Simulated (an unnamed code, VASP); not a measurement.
## C in VASP and in the unnamed code

Contents of INCAR:

```
PREC = Accurate
ENCUT = 1000
EDIFF = 1E-6
ISMEAR = 0
SIGMA = 0.05
LREAL = Auto
LASPH = T
NELM = 120
ALGO = Normal
ISIF = 2
LWAVE = F
LCHARG = F
GGA = PS
NBANDS = 43
GGA_COMPAT = F
```

Contents of KPOINTS:

```
Automatic mesh
0
Gamma
  6 6 6
```

POSCAR

```
C
1.0
    0.0000000000      3.5537981836     -3.5537981836
   -3.5537981836      0.0000000000     -3.5537981836
   -3.5537981836      3.5537981836      0.0000000000
C
15
Direct
    0.2500000000      0.7500000000      0.2500000000
    0.7500000000      0.2500000000      0.2500000000
    0.2500000000      0.2500000000      0.2500000000
    0.7500000000      0.7500000000      0.7500000000
    0.2500000000      0.7500000000      0.7500000000
    0.7500000000      0.2500000000      0.7500000000
    0.2500000000      0.2500000000      0.7500000000
    0.8750000000      0.3750000000      0.3750000000
    0.3750000000      0.3750000000      0.3750000000
    0.8125000000      0.8125000000      0.3125000000
    0.3750000000      0.8750000000      0.3750000000
    0.8750000000      0.3750000000      0.8750000000
    0.3750000000      0.3750000000      0.8750000000
    0.8750000000      0.8750000000      0.8750000000
    0.3750000000      0.8750000000      0.8750000000
```

Input for the unnamed code:

```yaml
crystal:
  lattice:
    - [0.0, 3.5537981836, -3.5537981836]
    - [-3.5537981836, 0.0, -3.5537981836]
    - [-3.5537981836, 3.5537981836, 0.0]
  atoms:
    - { symbol: C, position: [0.25, 0.75, 0.25] }
    - { symbol: C, position: [0.75, 0.25, 0.25] }
    - { symbol: C, position: [0.25, 0.25, 0.25] }
    - { symbol: C, position: [0.75, 0.75, 0.75] }
    - { symbol: C, position: [0.25, 0.75, 0.75] }
    - { symbol: C, position: [0.75, 0.25, 0.75] }
    - { symbol: C, position: [0.25, 0.25, 0.75] }
    - { symbol: C, position: [0.875, 0.375, 0.375] }
    - { symbol: C, position: [0.375, 0.375, 0.375] }
    - { symbol: C, position: [0.8125, 0.8125, 0.3125] }
    - { symbol: C, position: [0.375, 0.875, 0.375] }
    - { symbol: C, position: [0.875, 0.375, 0.875] }
    - { symbol: C, position: [0.375, 0.375, 0.875] }
    - { symbol: C, position: [0.875, 0.875, 0.875] }
    - { symbol: C, position: [0.375, 0.875, 0.875] }
basis:
  ecutwfc: 420
kpoints:
  mp_grid: { grid: [6, 6, 6] }
hamiltonian:
  xc: pbesol
  pseudopotentials: { kind: paw, paw: { folder: soft_1 } }
scf:
  occupations: { method: gaussian, width: 0.05 }
output:
  forces: true
  stress: true
  eigenvalues: true
  write_density: true
  write_potential: true
  elf: true
  volumetric_format: npy
```

Change from the starting cell: C vacancy; atom 10 moved 0.500 of the way to it and +0.000 Å across, host rigid.

Alike in both runs: task single point; functional PBEsol; k mesh 6 × 6 × 6; occupations gaussian, width 0.05 eV; no spin polarisation.

|  | VASP | unnamed code |
| --- | --- | --- |
| version | VASP 6.6.1 | unnamed code |
| potentials or method | VASP PAW PBE potentials, release 64 (C_h) | scalar-relativistic, plane waves, PAW |
| plane-wave cutoff (eV) | 1000 | 420 |
| valence electrons in the cell | 60 | 60 |

|  | VASP | unnamed code | unnamed code less VASP |
| --- | --- | --- | --- |
| gap on the k mesh at the Fermi level (eV) | none | none | - |
| rms of the force components (eV/Å) | 1.115 | 1.119 | +0.0037 |

VASP's potentials were made for PBE, not for PBEsol, and the unnamed code warns of the same on its side. Atom by atom the forces differ by 0.004 eV/Å (rms over components). A gap of «none» marks a metal or a gap that the smearing closes.

Run times:

- unnamed code: 6 s of wall time on 4 threads of an Arm Neoverse N1, started by `dft run input.yaml --threads 4 --pin off --max-ram 8192MiB --backend cpu --events-out ev --progress --plain --runs-dir out`.

Each run was timed once on a host shared with other jobs, which can slow it. A run may also have computed things that aren't shown. The unnamed code was a development build.
